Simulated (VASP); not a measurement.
# BN (P6_3/mmc) in VASP: notebook

BN is run at these levels: r2SCAN; tasks: single point.

All numbers are computed with VASP 6.6.1; they aren't measurements. Logs are shortened: lines on timing, memory, paths and dates and some standing lists are left out, and cuts for length are marked.

**1. The cell of the first run**

The structure is hexagonal, space group P6_3/mmc (No. 194). Conventional cell: a = 2.466 Å, b = 2.466 Å, c = 6.786 Å, α = 90.00°, β = 90.00°, γ = 120.00°. B (site symmetry -6m2) has 3 N at 1.42 Å within 1.9 Å. Within 1.9 Å of N (site symmetry -6m2) lie 3 B at 1.42 Å.

**2. Single point, r2SCAN**

POSCAR

```
BN
1.0
    2.4663231597      0.0000000000      0.0000000000
   -1.2331615799      2.1358985103      0.0000000000
    0.0000000000      0.0000000000      6.7858149900
B N
2 2
Direct
    0.3333333333      0.6666666667      0.2500000000
    0.6666666667      0.3333333333      0.7500000000
    0.3333333333      0.6666666667      0.7500000000
    0.6666666667      0.3333333333      0.2500000000
```

INCAR.step1

```
SYSTEM = BN
ALGO = Normal ; EDIFF = 1E-5
ENCUT = 660 ; GGA = PE
GGA_COMPAT = .False. ; ISMEAR = -1
LASPH = .True. ; LCHARG = .False.
LREAL = .False. ; LWAVE = .True.
NBANDS = 16 ; NELM = 120
PREC = Accurate ; SIGMA = 0.02
```

INCAR.step2

```
SYSTEM = BN
ALGO = Normal ; EDIFF = 1E-6
ENCUT = 660 ; GGA_COMPAT = .False.
ISIF = 2 ; ISMEAR = -1
ISTART = 1 ; LASPH = .True.
LCHARG = .True. ; LELF = .True.
LMIXTAU = .True. ; LREAL = .False.
LVHAR = .True. ; LWAVE = .False.
METAGGA = R2SCAN ; NBANDS = 16
NELM = 120 ; PREC = Accurate
SIGMA = 0.02
```

KPOINTS

```
k-points
0
Gamma
  12 12 4
  0 0 0
```

Potentials or basis: VASP PAW PBE potentials, release 64 (B, N).

The run is started by

```
$ cat potpaw_PBE.64/B/POTCAR potpaw_PBE.64/N/POTCAR > POTCAR
$ cp INCAR.step1 INCAR
$ mpirun -np 1 vasp_std > vasp.out
$ cp INCAR.step2 INCAR
$ mpirun -np 1 vasp_std > vasp.out
```

OUTCAR:

```text
SYSTEM = BN
   EDIFF = 1E-6
   ENCUT = 660
   ISIF = 2
   ISMEAR = -1
   ISTART = 1
   LASPH = .True.
   LREAL = .False.
   METAGGA = R2SCAN
   NELM = 120
   PREC = Accurate

 ion  position               nearest neighbor table
   1  0.333  0.667  0.250-   4 1.42   4 1.42   4 1.42
   2  0.667  0.333  0.750-   3 1.42   3 1.42   3 1.42
   3  0.333  0.667  0.750-   2 1.42   2 1.42   2 1.42
   4  0.667  0.333  0.250-   1 1.42   1 1.42   1 1.42

  LATTYP: Found a hexagonal cell.
 ALAT       =     2.4663231597
 C/A-ratio  =     2.7513892343

  Lattice vectors:

 A1 = (   2.4663231597,   0.0000000000,   0.0000000000)
 A2 = (  -1.2331615799,   2.1358985103,   0.0000000000)
 A3 = (   0.0000000000,   0.0000000000,   6.7858149900)

Analysis of symmetry for initial positions (statically):
=====================================================================
 Subroutine PRICEL returns:
 Original cell was already a primitive cell.

 Routine SETGRP: Setting up the symmetry group for a
 hexagonal supercell.

 Subroutine GETGRP returns: Found 24 space group operations
 (whereof 12 operations were pure point group operations)
 out of a pool of 24 trial point group operations.

The static configuration has the point symmetry D_3d.
 The point group associated with its full space group is D_6h.

Analysis of symmetry for dynamics (positions and initial velocities):
=====================================================================
 Subroutine PRICEL returns:
 Original cell was already a primitive cell.

 Routine SETGRP: Setting up the symmetry group for a
 hexagonal supercell.

 Subroutine GETGRP returns: Found 24 space group operations
 (whereof 12 operations were pure point group operations)
 out of a pool of 24 trial point group operations.

The dynamic configuration has the point symmetry D_3d.
 The point group associated with its full space group is D_6h.

 Subroutine INISYM returns: Found 24 space group operations
 (whereof 12 operations are pure point group operations),
 and found     1 'primitive' translations

----------------------------------------------------------------------------------------

                                     Primitive cell

  volume of cell :      35.7464

  direct lattice vectors                    reciprocal lattice vectors
     2.466323160  0.000000000  0.000000000     0.405461870  0.234093520  0.000000000
    -1.233161580  2.135898510  0.000000000     0.000000000  0.468187039  0.000000000
     0.000000000  0.000000000  6.785814990     0.000000000  0.000000000  0.147366234

  length of vectors
     2.466323160  2.466323160  6.785814990     0.468187039  0.468187039  0.147366234

  position of ions in fractional coordinates (direct lattice)
     0.333333333  0.666666667  0.250000000
     0.666666667  0.333333333  0.750000000
     0.333333333  0.666666667  0.750000000
     0.666666667  0.333333333  0.250000000

  ion indices of the primitive-cell ions
   primitive index   ion index
                 1           1
                 2           2
                 3           3
                 4           4

----------------------------------------------------------------------------------------

 KPOINTS: k-points

Automatic generation of k-mesh.
 Grid dimensions read from file:
 generate k-points for:   12   12    4

 Generating k-lattice:

  Cartesian coordinates                     Fractional coordinates (reciprocal lattice)
     0.033788489  0.019507793  0.000000000     0.083333333 -0.000000000  0.000000000
     0.000000000  0.039015587  0.000000000     0.000000000  0.083333333  0.000000000
     0.000000000  0.000000000  0.036841559     0.000000000  0.000000000  0.250000000

  Length of vectors
     0.039015587  0.039015587  0.036841559

  Shift w.r.t. Gamma in fractional coordinates (k-lattice)
     0.000000000  0.000000000  0.000000000

 Subroutine IBZKPT returns following result:
 ===========================================

 Found     57 irreducible k-points:

 Following reciprocal coordinates:
            Coordinates               Weight
  0.000000  0.000000  0.000000      1.000000
  0.083333  0.000000  0.000000      6.000000
  0.166667  0.000000  0.000000      6.000000
  0.250000  0.000000  0.000000      6.000000
  0.333333  0.000000  0.000000      6.000000
  0.416667  0.000000  0.000000      6.000000
[... 16 lines left out ...]
  0.250000  0.000000  0.250000     12.000000
  0.333333  0.000000  0.250000     12.000000
 [... further k-points ...]
   k-points           NKPTS =     57   k-points in BZ     NKDIM =     57   number of bands    NBANDS=     16
   number of dos      NEDOS =    301   number of ions     NIONS =      4
   total plane-waves  NPLWV =  34560
   dimension x,y,z NGX =    24 NGY =   24 NGZ =   60
   dimension x,y,z NGXF=    48 NGYF=   48 NGZF=  120
   ions per type =               2   2
   NGX,Y,Z   is equivalent  to a cutoff of  16.18, 16.18, 14.70 a.u.
   NGXF,Y,Z  is equivalent  to a cutoff of  32.36, 32.36, 29.40 a.u.
 SYSTEM =  BN
   PREC   = accura    normal or accurate (medium, high low for compatibility)
   ISTART =      1    job   : 0-new  1-cont  2-samecut
   ICHARG =      0    charge: 1-file 2-atom 10-const
   ISPIN  =      1    spin polarized calculation?
   LNONCOLLINEAR =      F non collinear calculations
   LSORBIT =      F    spin-orbit coupling
   LASPH  =      T    aspherical Exc in radial PAW
   ENCUT  =  660.0 eV  48.51 Ry    6.96 a.u.   5.17  5.17 14.21*2*pi/ulx,y,z
   NELM   =    120;   NELMIN=  2; NELMDL=  0     # of ELM steps
   EDIFF  = 0.1E-05   stopping-criterion for ELM
   LREAL  =      F    real-space projection
   EDIFFG = 0.1E-04   stopping-criterion for IOM
   NSW    =      0    number of steps for IOM
   IBRION =     -1    ionic relax: 0-MD 1-quasi-New 2-CG
   NFREE  =      0    steps in history (QN), initial steepest desc. (CG)
   ISIF   =      2    stress and relaxation
   ISYM   =      2    0-nonsym 1-usesym 2-fastsym
   POTIM  = 0.5000    time-step for ionic-motion
   TEBEG  =    0.0;   TEEND  =   0.0 temperature during run
   PSTRESS=    0.0 pullay stress
   NELECT =      16.0000    total number of electrons
   NUPDOWN=      -1.0000    fix difference up-down
   EMIN   =  10.00;   EMAX   =-10.00  energy-range for DOS
   EFERMI =   0.00;   METHOD = LEGACY
   ISMEAR =    -1;   SIGMA  =   0.02  broadening in eV -4-tet -1-fermi 0-gaus
   EFERMI_NEDOS =   21; number of points for ismear=-14 and -15
   IALGO  =     38    algorithm
   IMIX   =      4    mixing-type and parameters
     AMIX     =   0.40;   BMIX     =  1.00
     AMIX_MAG =   1.60;   BMIX_MAG =  1.00
  volume/ion in A,a.u.               =       8.94        60.31
  Fermi-wavevector in a.u.,A,eV,Ry     =   1.252287  2.366480 21.336974  1.568223
  Thomas-Fermi vector in A             =   2.386195
   LORBIT       =      0    0 simple, 1 ext, 2 COOP (PROOUT), +10 PAW based schemes
   METAGGA = R2SCAN    functional components
   LHFCALC =     F    Hartree Fock is set to
   AEXX    =    0.0000 exact exchange contribution
   IVDW    =     0    specifies the selected vdW correction
   LEPSILON=     F    determine dielectric tensor
   LRPA    =     F    only Hartree local field effects (RPA)
 non-spin polarized calculation
  energy-cutoff  :      660.00
  volume of cell :       35.75
 maximum number of plane-waves:      1392
 NGX is ok and might be reduce to    24

 number of electron      16.0000000 magnetization

 Free energy of the ion-electron system (eV)
  ---------------------------------------------------
  ext. energy  EPLUGINS =         0.00000000
  ---------------------------------------------------
  free energy    TOTEN  =       -38.54516848 eV

  energy without entropy =      -38.54516848  energy(sigma->0) =      -38.54516848

 E-fermi :   2.4537     XC(G=0): -10.6921

 val. band max:        2.0322525843   @ k =   0.3333   0.3333   0.5000
 cond. band min:       7.0128460539   @ k =   0.5000   0.0000   0.0000
 fundamental gap:      4.9805934696
 Fermi energy:         2.4537094816

 k-point     1 :       0.0000    0.0000    0.0000
  band No.  band energies     occupation
      1     -17.0226      2.00000
      2     -16.7809      2.00000
      3      -4.4846      2.00000
      4      -2.5448      2.00000
      5       0.7308      2.00000
      6       0.7308      2.00000
[... 8 lines left out ...]
     15      15.7158      0.00000
     16      16.8829      0.00000

 k-point     2 :       0.0833    0.0000    0.0000
  band No.  band energies     occupation
      1     -16.8766      2.00000
      2     -16.6387      2.00000
      3      -4.2838      2.00000
      4      -2.3611      2.00000
      5       0.1326      2.00000
      6       0.1566      2.00000
[... 8 lines left out ...]
     15      16.1778      0.00000
     16      16.3025      0.00000

 k-point     3 :       0.1667    0.0000    0.0000
  band No.  band energies     occupation
      1     -16.4467      2.00000
      2     -16.2204      2.00000
      3      -3.6887      2.00000
      4      -1.8212      2.00000
      5      -1.3878      2.00000
      6      -1.3587      2.00000
[... 8 lines left out ...]
     15      17.2572      0.00000
     16      17.3319      0.00000

 k-point     4 :       0.2500    0.0000    0.0000
  band No.  band energies     occupation
      1     -15.7618      2.00000
      2     -15.5561      2.00000
      3      -3.3226      2.00000
      4      -3.2761      2.00000
      5      -2.7272      2.00000
      6      -1.0414      2.00000
[... 8 lines left out ...]
     15      18.6441      0.00000
     16      19.6707      0.00000
[... 324 lines left out ...]
 k-point    22 :       0.1667    0.0000    0.2500
  band No.  band energies     occupation
      1     -16.4149      2.00000
      2     -16.2549      2.00000
      3      -3.4600      2.00000
      4      -2.1622      2.00000
      5      -1.3787      2.00000
      6      -1.3498      2.00000
[... 8 lines left out ...]
     15      17.1706      0.00000
     16      17.2418      0.00000

 k-point    23 :       0.2500    0.0000    0.2500
  band No.  band energies     occupation
      1     -15.7327      2.00000
      2     -15.5873      2.00000
      3      -3.3266      2.00000
      4      -3.2884      2.00000
      5      -2.4937      2.00000
      6      -1.2646      2.00000
[... 8 lines left out ...]
     15      19.6848      0.00000
     16      19.7593      0.00000

 k-point    24 :       0.3333    0.0000    0.2500
  band No.  band energies     occupation
      1     -14.8703      2.00000
      2     -14.7483      2.00000
      3      -5.2437      2.00000
      4      -5.1982      2.00000
      5      -1.7183      2.00000
      6      -1.6840      2.00000
[... 8 lines left out ...]
     15      20.2129      0.00000
     16      22.2492      0.00000

 [... further k-points ...]

------------------------ aborting loop because EDIFF is reached ----------------------------------------

  FORCE on cell =-STRESS in cart. coord.  units (eV):
  Direction    XX          YY          ZZ          XY          YZ          ZX
  --------------------------------------------------------------------------------------
  -------------------------------------------------------------------------------------
  Total        3.7585287      3.7585287      0.0399461     -0.0000000     -0.0000000     -0.0000000
  in kB      168.4596323    168.4596323      1.7904115     -0.0000000     -0.0000000     -0.0000000
  external PRESSURE =     112.9032253 kB  Pullay stress =       0.0000000 kB

 VOLUME and BASIS-vectors are now :
 -----------------------------------------------------------------------------
  energy-cutoff  :      660.00
  volume of cell :       35.75
      direct lattice vectors                 reciprocal lattice vectors
     2.466323160  0.000000000  0.000000000     0.405461870  0.234093520  0.000000000
    -1.233161580  2.135898510  0.000000000     0.000000000  0.468187039  0.000000000
     0.000000000  0.000000000  6.785814990     0.000000000  0.000000000  0.147366234

 POSITION                                       TOTAL-FORCE (eV/Angst)
 -----------------------------------------------------------------------------------
     -0.00000      1.42393      1.69645         0.000000     -0.000000      0.000000
      1.23316      0.71197      5.08936        -0.000000     -0.000000      0.000000
     -0.00000      1.42393      5.08936         0.000000      0.000000      0.000000
      1.23316      0.71197      1.69645        -0.000000      0.000000      0.000000
 -----------------------------------------------------------------------------------
    total drift:                               -0.000000      0.000000      0.000000

  FREE ENERGIE OF THE ION-ELECTRON SYSTEM (eV)
  ---------------------------------------------------
  free  energy   TOTEN  =       -38.5451684794 eV

  energy  without entropy=      -38.5451684794  energy(sigma->0) =      -38.54516848
```

Wall time 2.4 min (1 thread of Intel Xeon 8259CL, shared host); peak memory 0.2 GiB.

What came out:

| Property | Result |
| --- | --- |
| Free energy | -38.5452 eV |
| Pressure | 11.3 GPa |
| Band gap on the k mesh | 4.98 eV (least direct gap 5.48 eV) |

Caveat: the stress differs along the axes, from 0 to 17 GPa; the PAW data sets were made with another functional, which shifts forces and pressure a little. r2SCAN opens gaps a little over a GGA but as a rule still falls short of measured ones.

**3. Single point, r2SCAN**

This run uses another cell than the first one, of 9.12 Å³/atom.

POSCAR

```
BN
1.0
    2.4833328211      0.0000000000      0.0000000000
   -1.2416664105      2.1506293091      0.0000000000
    0.0000000000      0.0000000000      6.8326151900
B N
2 2
Direct
    0.3333333333      0.6666666667      0.2500000000
    0.6666666667      0.3333333333      0.7500000000
    0.3333333333      0.6666666667      0.7500000000
    0.6666666667      0.3333333333      0.2500000000
```

INCAR.step1

```
SYSTEM = BN
PREC = Accurate ; ENCUT = 660
ISMEAR = -1 ; SIGMA = 0.02
LREAL = .False. ; LASPH = .True.
NELM = 120 ; NBANDS = 16
GGA = PE ; ALGO = Normal
EDIFF = 1E-5 ; LWAVE = .True.
LCHARG = .False. ; GGA_COMPAT = .False.
```

INCAR.step2

```
SYSTEM = BN
PREC = Accurate ; ENCUT = 660
EDIFF = 1E-6 ; ISMEAR = -1
SIGMA = 0.02 ; LREAL = .False.
LASPH = .True. ; NELM = 120
ALGO = Normal ; ISIF = 2
LWAVE = .False. ; LCHARG = .True.
METAGGA = R2SCAN ; LMIXTAU = .True.
LELF = .True. ; LVHAR = .True.
NBANDS = 16 ; ISTART = 1
GGA_COMPAT = .False.
```

KPOINTS

```
regular mesh
0
Gamma
  12 12 4
  0 0 0
```

Potentials or basis: VASP PAW PBE potentials, release 64 (B, N).

The run is started by

```
$ cat potpaw_PBE.64/B/POTCAR potpaw_PBE.64/N/POTCAR > POTCAR
$ cp INCAR.step1 INCAR
$ mpirun -np 1 vasp_std > vasp.out
$ cp INCAR.step2 INCAR
$ mpirun -np 1 vasp_std > vasp.out
```

OUTCAR:

```text
SYSTEM = BN
   PREC = Accurate
   ENCUT = 660
   EDIFF = 1E-6
   ISMEAR = -1
   LREAL = .False.
   LASPH = .True.
   NELM = 120
   ISIF = 2
   METAGGA = R2SCAN
   ISTART = 1

 ion  position               nearest neighbor table
   1  0.333  0.667  0.250-   4 1.43   4 1.43   4 1.43
   2  0.667  0.333  0.750-   3 1.43   3 1.43   3 1.43
   3  0.333  0.667  0.750-   2 1.43   2 1.43   2 1.43
   4  0.667  0.333  0.250-   1 1.43   1 1.43   1 1.43

  LATTYP: Found a hexagonal cell.
 ALAT       =     2.4833328211
 C/A-ratio  =     2.7513892346

  Lattice vectors:

 A1 = (   2.4833328211,   0.0000000000,   0.0000000000)
 A2 = (  -1.2416664105,   2.1506293091,   0.0000000000)
 A3 = (   0.0000000000,   0.0000000000,   6.8326151900)

Analysis of symmetry for initial positions (statically):
=====================================================================
 Subroutine PRICEL returns:
 Original cell was already a primitive cell.

 Routine SETGRP: Setting up the symmetry group for a
 hexagonal supercell.
[... 172 lines left out ...]

 E-fermi :   2.3543     XC(G=0): -10.5998

 val. band max:        1.8894607471   @ k =   0.3333   0.3333   0.5000
 cond. band min:       6.8442363677   @ k =   0.5000  -0.0000   0.0000
 fundamental gap:      4.9547756206
 Fermi energy:         2.3542988415

 k-point     1 :       0.0000    0.0000    0.0000
  band No.  band energies     occupation
      1     -17.0311      2.00000
      2     -16.8005      2.00000
      3      -4.4930      2.00000
      4      -2.6042      2.00000
      5       0.5635      2.00000
      6       0.5635      2.00000
[... 433 lines left out ...]
      3      -5.3387      2.00000
      4      -5.2952      2.00000
      5      -1.8375      2.00000
      6      -1.8043      2.00000
[... 8 lines left out ...]
     15      19.8118      0.00000
     16      21.9111      0.00000

 [... further k-points ...]

------------------------ aborting loop because EDIFF is reached ----------------------------------------

  FORCE on cell =-STRESS in cart. coord.  units (eV):
  Direction    XX          YY          ZZ          XY          YZ          ZX
  --------------------------------------------------------------------------------------
  -------------------------------------------------------------------------------------
  Total        1.9556648      1.9556648      0.0012330      0.0000000      0.0000000      0.0000000
  in kB       85.8652706     85.8652706      0.0541370      0.0000000      0.0000000      0.0000000
  external PRESSURE =      57.2615594 kB  Pullay stress =       0.0000000 kB

 VOLUME and BASIS-vectors are now :
 -----------------------------------------------------------------------------
  energy-cutoff  :      660.00
  volume of cell :       36.49
      direct lattice vectors                 reciprocal lattice vectors
     2.483332821  0.000000000  0.000000000     0.402684647  0.232490089  0.000000000
    -1.241666410  2.150629309  0.000000000     0.000000000  0.464980178  0.000000000
     0.000000000  0.000000000  6.832615190     0.000000000  0.000000000  0.146356845

 POSITION                                       TOTAL-FORCE (eV/Angst)
 -----------------------------------------------------------------------------------
     -0.00000      1.43375      1.70815         0.000000     -0.000000      0.000000
      1.24167      0.71688      5.12446        -0.000000      0.000000      0.000000
     -0.00000      1.43375      5.12446        -0.000000     -0.000000     -0.000000
      1.24167      0.71688      1.70815         0.000000     -0.000000      0.000000
 -----------------------------------------------------------------------------------
    total drift:                               -0.000000      0.000000      0.000000

  FREE ENERGIE OF THE ION-ELECTRON SYSTEM (eV)
  ---------------------------------------------------
  free  energy   TOTEN  =       -38.5853843413 eV

  energy  without entropy=      -38.5853843413  energy(sigma->0) =      -38.58538434
```

Wall time 2.4 min (1 thread of Intel Xeon 8259CL, shared host); peak memory 0.2 GiB.

What came out:

* Free energy: -38.5854 eV
* Pressure: 5.7 GPa
* Band gap on the k mesh: 4.95 eV (least direct gap 5.43 eV)

Stress tensor (GPa, compression positive):
```
8.59 0.00 0.00
0.00 8.59 0.00
0.00 0.00 0.01
```

Caveat: the stress differs along the axes, from 0 to 9 GPa; the PAW data sets were made with another functional, which shifts forces and pressure a little.

(Part 1 of 2 ends here.)
